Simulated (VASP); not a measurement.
Crystal: SiGe2N.

```xyz
4
Lattice="3.6547 0.0000 0.0000 -1.8273 3.1650 0.0000 0.0000 0.0000 5.4531" Properties=species:S:1:pos:R:3 pbc="T T T"
Si    0.0000    0.0000    0.0000
Ge    1.8273    1.0550    4.0095
Ge    1.8273    1.0550    1.4437
N     0.0000    2.1100    2.7266
```

The cell was generated, and may not be a known phase.

- Program: VASP 6.6.1
- Task: relaxation of cell and atoms
- Functional: PBE
- Potentials or basis: VASP PAW PBE potentials, release 64 (Si, Ge_d, N)
- Cutoff: 600 eV
- k mesh: 12 × 12 × 8
- Occupations: gaussian, width 0.1 eV
- Spin: no spin polarisation

At the start: pressure -1.8 GPa; volume 15.77 Å³/atom.

**Question.** Where does the relaxation end?

**Answer.** Over 25 steps the energy falls by 259.6 meV/atom and the volume is 14.50 Å³/atom (-8.0 %); space group P-6m2 (No. 187, to 0.1 Å) before and after.

The path:
```
step  energy change (eV)  largest force (eV/Å)  pressure (GPa)  volume (Å³)
   1              0.0000                0.3189           -1.80        63.08
   2             -0.3715                0.5558           -1.79        61.33
   3             -0.6217                1.6257            5.73        54.74
   4             -0.6799                1.1294            3.10        56.49
   5             -0.8389                0.3267           -0.56        58.74
   6             -0.8619                0.0367           -1.36        59.68
   7             -0.8542                0.6153           -2.42        61.53
   8             -0.8653                0.2976           -1.84        60.55
   9             -0.9883                0.3338           -1.87        60.14
  10             -0.3102                0.9787            7.64        57.04
  11             -0.9837                0.8904           -0.63        59.89
  12             -0.8432                1.1758           -2.76        58.56
  13             -1.0218                0.1317           -1.82        59.50
  14             -1.0218                0.1555           -1.81        59.51
  15             -1.0287                0.2025            1.59        57.22
  16             -1.0316                0.1865            0.37        58.03
  17             -1.0349                0.0615           -0.10        57.97
  18             -1.0349                0.0676           -0.09        57.97
  19             -1.0376                0.0427            0.03        57.88
  20             -1.0381                0.0316            0.20        57.82
  21             -1.0381                0.0332            0.17        57.83
  22             -1.0383                0.0062            0.18        57.95
  23             -1.0382                0.0357            0.03        58.15
  24             -1.0383                0.0178           -0.11        58.07
  25             -1.0383                0.0060           -0.09        58.01
```

Final structure:
```
CELL_PARAMETERS angstrom
3.01592 0.00000 0.00000
-1.50796 2.61187 0.00000
0.00000 0.00000 7.36441
ATOMIC_POSITIONS crystal
Si 0.00000 0.00000 0.00000
Ge 0.66667 0.33333 0.69088
Ge 0.66667 0.33333 0.30912
N 0.33333 0.66667 0.50000
```

Caveat: the highest band is partly filled, so the run has too few bands; a cell axis changed by over 15 % at a fixed basis, so the end point is rough.

Timing: the PBE cell relaxation behind this (4 atoms in its input) needed 19 min (wall time) on one MPI rank of Intel Xeon 6975P-C (Granite Rapids). Launch command: `mpirun -np 1 vasp_std > vasp.out`. The host was shared, so the time is rough.
